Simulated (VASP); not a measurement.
# MgO2 (R-3m) in VASP: notebook

MgO2 is run at these levels: LDA; tasks: single point.

All numbers are computed with VASP 6.6.1; they aren't measurements. Logs are shortened: lines on timing, memory, paths and dates and some standing lists are left out, and cuts for length are marked.

### Step 1. The cell of the first run

It takes space group R-3m (No. 166, trigonal). Conventional cell: a = 2.969 Å, b = 2.969 Å, c = 10.482 Å, α = 90.00°, β = 90.00°, γ = 120.00°. Mg (site symmetry -3m) has 6 O at 1.98 Å within 2.6 Å. O (site symmetry 3m) has 1 O at 1.49 Å and 3 Mg at 1.98 Å within 2.0 Å.

### Step 2. Single point, LDA (strain -0.0750 x Voigt [1, 1, 0, 0, 0, 0])

File INCAR:

```
PREC = Accurate ; ENCUT = 840
EDIFF = 1E-6 ; ISMEAR = 0
SIGMA = 0.05 ; LREAL = False
LASPH = True ; NELM = 120
ALGO = Normal ; ISIF = 2
LWAVE = False ; LCHARG = False
NBANDS = 18 ; GGA_COMPAT = False
```

File KPOINTS:

```
regular mesh
0
Gamma
  12 12 12
```

File POSCAR:

```
MgO2
1.0
    1.4844039398      0.8570210142      3.4939788749
   -1.4844039398      0.8570210142      3.4939788749
    0.0000000000     -1.7140420285      3.4939788749
Mg O
1 2
Direct
    0.0000000000      0.0000000000      0.0000000000
    0.4287860000      0.4287860000      0.4287860000
    0.5712140000      0.5712140000      0.5712140000
```

Potentials or basis: VASP PAW LDA potentials, release 64 (Mg_sv, O).

Launch:

```sh
cat potpaw_LDA.64/Mg_sv/POTCAR potpaw_LDA.64/O/POTCAR > POTCAR
mpirun -np 1 vasp_std > vasp.out
```

OUTCAR:

```text
PREC = Accurate
   ENCUT = 840
   EDIFF = 1E-6
   ISMEAR = 0
   LREAL = False
   LASPH = True
   NELM = 120
   ISIF = 2

 ion  position               nearest neighbor table
   1  0.000  0.000  0.000-   3 1.98   2 1.98   3 1.98   3 1.98   2 1.98   2 1.98
   2  0.429  0.429  0.429-   3 1.49   1 1.98   1 1.98   1 1.98
   3  0.571  0.571  0.571-   2 1.49   1 1.98   1 1.98   1 1.98

  LATTYP: Found a trigonal (rhomboedric) cell.
 ALAT       =     3.8917641827
 COS(alpha) =     0.7090347269

  Lattice vectors:

 A1 = (   1.4844039398,   0.8570210142,   3.4939788749)
 A2 = (  -1.4844039398,   0.8570210142,   3.4939788749)
 A3 = (   0.0000000000,  -1.7140420285,   3.4939788749)

Analysis of symmetry for initial positions (statically):
=====================================================================
 Subroutine PRICEL returns:
 Original cell was already a primitive cell.

 Routine SETGRP: Setting up the symmetry group for a
 trigonal (rhombohedral) supercell.

 Subroutine GETGRP returns: Found 12 space group operations
 (whereof 12 operations were pure point group operations)
 out of a pool of 12 trial point group operations.

The static configuration has the point symmetry D_3d.

Analysis of symmetry for dynamics (positions and initial velocities):
=====================================================================
 Subroutine PRICEL returns:
 Original cell was already a primitive cell.

 Routine SETGRP: Setting up the symmetry group for a
 trigonal (rhombohedral) supercell.

 Subroutine GETGRP returns: Found 12 space group operations
 (whereof 12 operations were pure point group operations)
 out of a pool of 12 trial point group operations.

The dynamic configuration has the point symmetry D_3d.

 Subroutine INISYM returns: Found 12 space group operations
 (whereof 12 operations are pure point group operations),
 and found     1 'primitive' translations

----------------------------------------------------------------------------------------

                                     Primitive cell

  volume of cell :      26.6695

  direct lattice vectors                    reciprocal lattice vectors
     1.484403940  0.857021014  3.493978875     0.336835538  0.194472089  0.095402218
    -1.484403940  0.857021014  3.493978875    -0.336835538  0.194472089  0.095402218
     0.000000000 -1.714042028  3.493978875     0.000000000 -0.388944177  0.095402218

  length of vectors
     3.891764183  3.891764183  3.891764183     0.400473665  0.400473665  0.400473665

  position of ions in fractional coordinates (direct lattice)
     0.000000000  0.000000000  0.000000000
     0.428786000  0.428786000  0.428786000
     0.571214000  0.571214000  0.571214000

  ion indices of the primitive-cell ions
   primitive index   ion index
                 1           1
                 2           2
                 3           3

----------------------------------------------------------------------------------------

 KPOINTS: regular mesh

Automatic generation of k-mesh.
 Grid dimensions read from file:
 generate k-points for:   12   12   12

 Generating k-lattice:

  Cartesian coordinates                     Fractional coordinates (reciprocal lattice)
     0.028069628  0.016206007  0.007950185     0.083333333 -0.000000000 -0.000000000
    -0.028069628  0.016206007  0.007950185    -0.000000000  0.083333333 -0.000000000
     0.000000000 -0.032412015  0.007950185     0.000000000  0.000000000  0.083333333

  Length of vectors
     0.033372805  0.033372805  0.033372805

  Shift w.r.t. Gamma in fractional coordinates (k-lattice)
     0.000000000  0.000000000  0.000000000

 Subroutine IBZKPT returns following result:
 ===========================================

 Found    189 irreducible k-points:

 Following reciprocal coordinates:
            Coordinates               Weight
  0.000000  0.000000  0.000000      1.000000
  0.083333  0.000000  0.000000      6.000000
  0.166667 -0.000000  0.000000      6.000000
  0.250000  0.000000  0.000000      6.000000
  0.333333  0.000000  0.000000      6.000000
  0.416667  0.000000  0.000000      6.000000
[... 16 lines left out ...]
  0.500000  0.166667  0.000000     12.000000
 -0.416667  0.166667 -0.000000     12.000000
 [... further k-points ...]
   k-points           NKPTS =    189   k-points in BZ     NKDIM =    189   number of bands    NBANDS=     18
   number of dos      NEDOS =    301   number of ions     NIONS =      3
   total plane-waves  NPLWV =  64000
   dimension x,y,z NGX =    40 NGY =   40 NGZ =   40
   dimension x,y,z NGXF=    80 NGYF=   80 NGZF=   80
   ions per type =               1   2
   NGX,Y,Z   is equivalent  to a cutoff of  17.09, 17.09, 17.09 a.u.
   NGXF,Y,Z  is equivalent  to a cutoff of  34.17, 34.17, 34.17 a.u.
 SYSTEM =  unknown system
   PREC   = accura    normal or accurate (medium, high low for compatibility)
   ISTART =      0    job   : 0-new  1-cont  2-samecut
   ICHARG =      2    charge: 1-file 2-atom 10-const
   ISPIN  =      1    spin polarized calculation?
   LNONCOLLINEAR =      F non collinear calculations
   LSORBIT =      F    spin-orbit coupling
   LASPH  =      T    aspherical Exc in radial PAW
   ENCUT  =  840.0 eV  61.74 Ry    7.86 a.u.   9.20  9.20  9.20*2*pi/ulx,y,z
   NELM   =    120;   NELMIN=  2; NELMDL= -5     # of ELM steps
   EDIFF  = 0.1E-05   stopping-criterion for ELM
   LREAL  =      F    real-space projection
   EDIFFG = 0.1E-04   stopping-criterion for IOM
   NSW    =      0    number of steps for IOM
   IBRION =     -1    ionic relax: 0-MD 1-quasi-New 2-CG
   NFREE  =      0    steps in history (QN), initial steepest desc. (CG)
   ISIF   =      2    stress and relaxation
   ISYM   =      2    0-nonsym 1-usesym 2-fastsym
   POTIM  = 0.5000    time-step for ionic-motion
   TEBEG  =    0.0;   TEEND  =   0.0 temperature during run
   PSTRESS=    0.0 pullay stress
   NELECT =      22.0000    total number of electrons
   NUPDOWN=      -1.0000    fix difference up-down
   EMIN   =  10.00;   EMAX   =-10.00  energy-range for DOS
   EFERMI =   0.00;   METHOD = LEGACY
   ISMEAR =     0;   SIGMA  =   0.05  broadening in eV -4-tet -1-fermi 0-gaus
   EFERMI_NEDOS =   21; number of points for ismear=-14 and -15
   IALGO  =     38    algorithm
   IMIX   =      4    mixing-type and parameters
     AMIX     =   0.40;   BMIX     =  1.00
     AMIX_MAG =   1.60;   BMIX_MAG =  1.00
  volume/ion in A,a.u.               =       8.89        59.99
  Fermi-wavevector in a.u.,A,eV,Ry     =   1.535362  2.901413 32.073496  2.357335
  Thomas-Fermi vector in A             =   2.642161
   LORBIT       =      0    0 simple, 1 ext, 2 COOP (PROOUT), +10 PAW based schemes
   GGA     = CA    functional components
   LHFCALC =     F    Hartree Fock is set to
   AEXX    =    0.0000 exact exchange contribution
   IVDW    =     0    specifies the selected vdW correction
   LEPSILON=     F    determine dielectric tensor
   LRPA    =     F    only Hartree local field effects (RPA)
 non-spin polarized calculation
 Gauss-broadening in eV      SIGMA  =   0.05
  energy-cutoff  :      840.00
  volume of cell :       26.67
 maximum number of plane-waves:      1490
 NGX is ok and might be reduce to    40

 number of electron      21.9999999 magnetization

 Free energy of the ion-electron system (eV)
  ---------------------------------------------------
  ext. energy  EPLUGINS =         0.00000000
  ---------------------------------------------------
  free energy    TOTEN  =       -18.16702470 eV

  energy without entropy =      -18.16702470  energy(sigma->0) =      -18.16702470

 E-fermi :   3.6583     XC(G=0): -11.8418

 val. band max:        3.2821632765   @ k =   0.5000   0.5000   0.5000
 cond. band min:       5.1264271282   @ k =   0.5000   0.5000   0.5000
 fundamental gap:      1.8442638518
 Fermi energy:         3.6583064126

 k-point     1 :       0.0000    0.0000    0.0000
  band No.  band energies     occupation
      1     -68.6513      2.00000
      2     -36.1400      2.00000
      3     -36.1400      2.00000
      4     -36.1373      2.00000
      5     -18.3303      2.00000
      6     -11.3588      2.00000
[... 10 lines left out ...]
     17      19.3747      0.00000
     18      22.0362      0.00000

 k-point     2 :       0.0833    0.0000    0.0000
  band No.  band energies     occupation
      1     -68.6508      2.00000
      2     -36.1461      2.00000
      3     -36.1413      2.00000
      4     -36.1363      2.00000
      5     -18.2778      2.00000
      6     -11.3783      2.00000
[... 10 lines left out ...]
     17      19.6154      0.00000
     18      21.6082      0.00000

 k-point     3 :       0.1667   -0.0000    0.0000
  band No.  band energies     occupation
      1     -68.6494      2.00000
      2     -36.1627      2.00000
      3     -36.1446      2.00000
      4     -36.1336      2.00000
      5     -18.1311      2.00000
      6     -11.4313      2.00000
[... 10 lines left out ...]
     17      20.3092      0.00000
     18      20.6889      0.00000

 k-point     4 :       0.2500    0.0000    0.0000
  band No.  band energies     occupation
      1     -68.6475      2.00000
      2     -36.1852      2.00000
      3     -36.1493      2.00000
      4     -36.1299      2.00000
      5     -17.9221      2.00000
      6     -11.5038      2.00000
[... 375 lines left out ...]
      4     -36.1255      2.00000
      5     -17.5751      2.00000
      6     -11.7979      2.00000
[... 10 lines left out ...]
     17      19.5600      0.00000
     18      22.3611      0.00000

 k-point    23 :       0.5000    0.1667    0.0000
  band No.  band energies     occupation
      1     -68.6437      2.00000
      2     -36.2175      2.00000
      3     -36.1703      2.00000
      4     -36.1229      2.00000
      5     -17.4493      2.00000
      6     -11.7661      2.00000
[... 10 lines left out ...]
     17      18.9708      0.00000
     18      22.7354      0.00000

 k-point    24 :      -0.4167    0.1667   -0.0000
  band No.  band energies     occupation
      1     -68.6432      2.00000
      2     -36.2214      2.00000
      3     -36.1726      2.00000
      4     -36.1218      2.00000
      5     -17.4212      2.00000
      6     -11.6873      2.00000
[... 10 lines left out ...]
     17      18.6968      0.00000
     18      22.6196      0.00000

 [... further k-points ...]

------------------------ aborting loop because EDIFF is reached ----------------------------------------

  FORCE on cell =-STRESS in cart. coord.  units (eV):
  Direction    XX          YY          ZZ          XY          YZ          ZX
  --------------------------------------------------------------------------------------
  -------------------------------------------------------------------------------------
  Total        3.2376082      3.2376082     -1.3113510      0.0000000      0.0000000      0.0000000
  in kB      194.5000777    194.5000777    -78.7797188      0.0000000      0.0000000      0.0000000
  external PRESSURE =     103.4068122 kB  Pullay stress =       0.0000000 kB

 VOLUME and BASIS-vectors are now :
 -----------------------------------------------------------------------------
  energy-cutoff  :      840.00
  volume of cell :       26.67
      direct lattice vectors                 reciprocal lattice vectors
     1.484403940  0.857021014  3.493978875     0.336835538  0.194472089  0.095402218
    -1.484403940  0.857021014  3.493978875    -0.336835538  0.194472089  0.095402218
     0.000000000 -1.714042028  3.493978875     0.000000000 -0.388944177  0.095402218

 POSITION                                       TOTAL-FORCE (eV/Angst)
 -----------------------------------------------------------------------------------
      0.00000      0.00000      0.00000         0.000000      0.000000      0.000000
      0.00000     -0.00000      4.49451        -0.000000     -0.000000      1.459382
      0.00000     -0.00000      5.98743        -0.000000      0.000000     -1.459382
 -----------------------------------------------------------------------------------
    total drift:                                0.000000     -0.000000      0.000000

  FREE ENERGIE OF THE ION-ELECTRON SYSTEM (eV)
  ---------------------------------------------------
  free  energy   TOTEN  =       -18.1670246953 eV

  energy  without entropy=      -18.1670246953  energy(sigma->0) =      -18.16702470
```

It took 2.8 min on 1 thread of Intel Xeon Platinum 8488C (Sapphire Rapids), shared host; peak memory 0.31 GiB.

Results:

| Property | Result |
| --- | --- |
| Free energy | -18.1670 eV |
| Pressure | 10.3 GPa |
| Largest force | 1.459 eV/Å |
| Band gap on the k mesh | 1.84 eV |

Forces on the atoms (eV/Å):
```
Mg   0.000  0.000  0.000
O    0.000  0.000  1.459
O    0.000  0.000 -1.459
```

Stress tensor (GPa, compression positive):
```
19.45  0.00  0.00
 0.00 19.45  0.00
 0.00  0.00 -7.88
```

Caveat: the cell differs from its parent crystal (strain -0.0750 x Voigt [1, 1, 0, 0, 0, 0]); the stress differs along the axes, from -8 to 19 GPa; forces of over 1 eV/Å act on the atoms, so gaps and moduli don't describe the material at rest. A k mesh can miss the band edges.

### Step 3. Single point, LDA

This run uses another cell than the first one, of 7.51 Å³/atom.

File INCAR:

```
SYSTEM = MgO2
  PREC = Accurate
  ENCUT = 600
  EDIFF = 1E-6
  ISMEAR = 0
  SIGMA = 0.05
  LREAL = .False.
  LASPH = .True.
  NELM = 120
  ALGO = Normal
  ISIF = 2
  LWAVE = .False.
  LCHARG = .False.
  GGA = CA
  NBANDS = 14
  GGA_COMPAT = .False.
```

File KPOINTS:

```
Automatic mesh
0
Gamma
  12 12 12
  0.5 0.5 0.5
```

File POSCAR:

```
MgO2
1.0
    1.3640468636      0.7875328239      3.4939788749
   -1.3640468636      0.7875328239      3.4939788749
    0.0000000000     -1.5750656478      3.4939788749
Mg O
1 2
Direct
    0.0000000000      0.0000000000      0.0000000000
    0.4287860000      0.4287860000      0.4287860000
    0.5712140000      0.5712140000      0.5712140000
```

Potentials or basis: VASP PAW LDA potentials, release 64 (Mg, O).

Launch:

```sh
cat potpaw_LDA.64/Mg/POTCAR potpaw_LDA.64/O/POTCAR > POTCAR
mpirun -np 1 vasp_std > vasp.out
```

Wall time 52 s (1 thread of Intel Xeon 8481C, shared host); peak memory 0.2 GiB.

It converged, with:

```
Free energy            : -17.3274 eV
Pressure               : 50.4 GPa
Largest force          : 3.523 eV/Å
Band gap on the k mesh : 1.27 eV
```

Forces on the atoms (eV/Å):
```
Mg   0.000  0.000  0.000
O    0.000  0.000  3.523
O    0.000  0.000 -3.523
```

Stress tensor (GPa, compression positive):
```
73.33  0.00  0.00
 0.00 73.33  0.00
 0.00  0.00  4.62
```

Levels at points of the mesh, in eV from the valence-band top:
```csv
k point,band 4,band 5,band 6,band 7,band 8,band 9,band 10,band 11
"(0.04, 0.04, 0.04)",-3.01,-3.01,-0.98,-0.98,4.21,7.61,13.63,15.14
```

Caveat: the stress differs along the axes, from 5 to 73 GPa; a shifted mesh leaves out Γ, where band edges can lie; forces of over 1 eV/Å act on the atoms, so gaps and moduli don't describe the material at rest.
